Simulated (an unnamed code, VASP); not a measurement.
TaC2: VASP beside the unnamed code

```
Ta C
1.0
    -1.78617    1.78617    2.98391
     1.78617   -1.78617    2.98391
     1.78617    1.78617   -2.98391
Ta C
1 2
Direct
  0.00000 0.00000 0.00000
  0.40300 0.40300 0.00000
  0.59700 0.59700 0.00000
```

Change from the starting cell: species swapped into the LaC2 type (I4/mmm, No. 139).

Alike in both runs: task relaxation of cell and atoms; functional PBE; k mesh 6 × 6 × 6; occupations gaussian, width 0.1 eV; no spin polarisation.

|  | VASP | unnamed code |
| --- | --- | --- |
| version | VASP 6.6.1 | unnamed code |
| potentials or method | VASP PAW PBE potentials, release 64 (Ta_pv, C), cutoff 600 eV | scalar-relativistic, plane waves, PAW |
| valence electrons in the cell | 19 | 21 |

```csv
,VASP,unnamed code,unnamed code less VASP
"gap on the k mesh at the Fermi level, each at its own relaxed structure (eV)",none,none,-
relaxed volume (Å³/atom),9.92,9.90,-0.016
relaxed cell length with the largest relative difference (Å),3.722,3.724,+0.0022
```

A gap of «none» marks a metal or a gap that the smearing closes. VASP's potentials hold 19 valence electrons a cell and the unnamed code's 21, so a difference there can come from the potentials and not from the codes.

The k mesh is coarse, so the values compare programs but aren't converged. Spin-orbit coupling is off throughout. Noted on VASP's run: the volume moved by over 15 %.

How long it took:

|  | VASP | unnamed code |
| --- | --- | --- |
| wall time | not given | 9.8 s |
| run on | 1 core | 1 thread |
| processor | Intel Xeon Platinum 8488C (Sapphire Rapids) | Intel Xeon Platinum 8488C (Sapphire Rapids) |
| launch command | `mpirun -np 1 vasp_std > vasp.out` | `dft run input.yaml --threads 1 --pin off --max-ram 2560MiB --backend cpu --events-out ev --progress --plain --runs-dir out` |

Each run was timed once on a host shared with other jobs, which can slow it. The unnamed code's time covers its whole relaxation, of 8 steps. The unnamed code was a development build. These times show the scale of the cost.
